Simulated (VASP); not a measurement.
Si15H2C16 (a cell with a defect), 33 atoms in the cell. The cell holds a defect, 33 atoms: a = 6.188 Å, b = 6.188 Å, c = 10.129 Å, α = 90.00°, β = 90.00°, γ = 120.00°. 

| Quantity | Value |
| --- | --- |
| Program | VASP 6.6.1 |
| Task | single point |
| Functional | PBE |
| Potentials or basis | VASP PAW PBE potentials, release 64 (Si, C, H) |
| Cutoff | 520 eV |
| k mesh | 1 × 1 × 1 |
| Occupations | fermi-dirac, width 0.01 eV |
| Spin | collinear spin |
| Fixed moment | 2 μB |
| Dipole correction | no |
| Charge | 2 |
| Further INCAR settings | LREAL = Auto; ALGO = Normal; EDIFF = 1e-06; NBANDS = 89; NELECT = 124.0 |

Potentials or basis: VASP PAW PBE potentials, release 64 (Si, C, H).

Command:

```console
$ cat potpaw_PBE.64/Si/POTCAR potpaw_PBE.64/C/POTCAR potpaw_PBE.64/H/POTCAR > POTCAR
$ mpirun -np 1 vasp_gam > vasp.out
```

Hardware: 1 thread of Intel Xeon 8481C, with other jobs on the host.

Problem. How long does it take, and how much memory?

Solution. Run time: 2.6 min on 1 thread of Intel Xeon 8481C (shared host), peak memory 0.55 GiB. Counts: scf iterations 18, k points 1.
